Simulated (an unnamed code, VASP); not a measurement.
# Two plane-wave programs on WF3

The input INCAR:

```
SYSTEM = WF3
ALGO = Normal
EDIFF = 1E-7
ENCUT = 520
GGA = PE
ISIF = 2
ISMEAR = 0
LASPH = .True.
LCHARG = .True.
LELF = .True.
LREAL = .False.
LVHAR = .True.
LWAVE = .False.
NBANDS = 26
NELM = 80
PREC = Accurate
SIGMA = 0.1
```

Contents of KPOINTS:

```
k-points
0
Gamma
  6 6 6
  0 0 0
```

Contents of POSCAR:

```
WF3
1.0
   -1.7874874500      1.7874874500      3.4971557100
    1.7874874500     -1.7874874500      3.4971557100
    1.7874874500      1.7874874500     -3.4971557100
W F
1 3
Direct
    0.0000000000      0.0000000000      0.0000000000
    0.7500000000      0.2500000000      0.5000000000
    0.2500000000      0.7500000000      0.5000000000
    0.5000000000      0.5000000000      0.0000000000
```

Input for the unnamed code:

```yaml
crystal:
  lattice:
    - [-1.78748745, 1.78748745, 3.49715571]
    - [1.78748745, -1.78748745, 3.49715571]
    - [1.78748745, 1.78748745, -3.49715571]
  atoms:
    - { symbol: W, position: [0.0, 0.0, 0.0] }
    - { symbol: F, position: [0.75, 0.25, 0.5] }
    - { symbol: F, position: [0.25, 0.75, 0.5] }
    - { symbol: F, position: [0.5, 0.5, 0.0] }
basis:
  ecutwfc: 420
kpoints:
  mp_grid: { grid: [6, 6, 6] }
hamiltonian:
  xc: pbe
scf:
  occupations: { method: gaussian, width: 0.1 }
  lower_state_search: "off"
output:
  forces: true
  stress: true
  eigenvalues: true
```

Change from the starting cell: species swapped into the CdAu3 type (I4/mmm, No. 139).

Alike in both runs: task single point; functional PBE; k mesh 6 × 6 × 6; occupations gaussian, width 0.1 eV; no spin polarisation.

|  | VASP | unnamed code |
| --- | --- | --- |
| version | VASP 6.6.1 | unnamed code |
| potentials or method | VASP PAW PBE potentials, release 64 (W_sv, F) | scalar-relativistic, plane waves, PAW |
| plane-wave cutoff (eV) | 520 | 420 |
| valence electrons in the cell | 35 | 35 |

|  | VASP | unnamed code | unnamed code less VASP |
| --- | --- | --- | --- |
| gap on the k mesh at the Fermi level (eV) | none | none | - |
| pressure (GPa) | -17.9 | -17.8 | +0.08 |
| traceless stress, the component that is largest in VASP (GPa) | 0.66 | 0.70 | +0.039 |

A gap of «none» marks a metal or a gap that the smearing closes.

The k mesh is coarse, so the values compare programs but aren't converged. Neither program's run includes spin-orbit coupling.

How long it took:

|  | unnamed code | VASP |
| --- | --- | --- |
| wall time | 4.5 s | not given |
| run on | 1 thread | 1 core |
| processor | Intel Xeon at 2.5 GHz (Skylake/Cascade Lake) | Intel Xeon 6975P-C (Granite Rapids) |
| launch command | `dft run input.yaml --threads 1 --pin off --max-ram 2560MiB --backend cpu --events-out ev --progress --plain --runs-dir out` | `mpirun -np 1 vasp_std > vasp.out` |

Each time is that of a single run on a shared host, so it is rough. A time includes anything else that the run computed. The unnamed code was a development build.
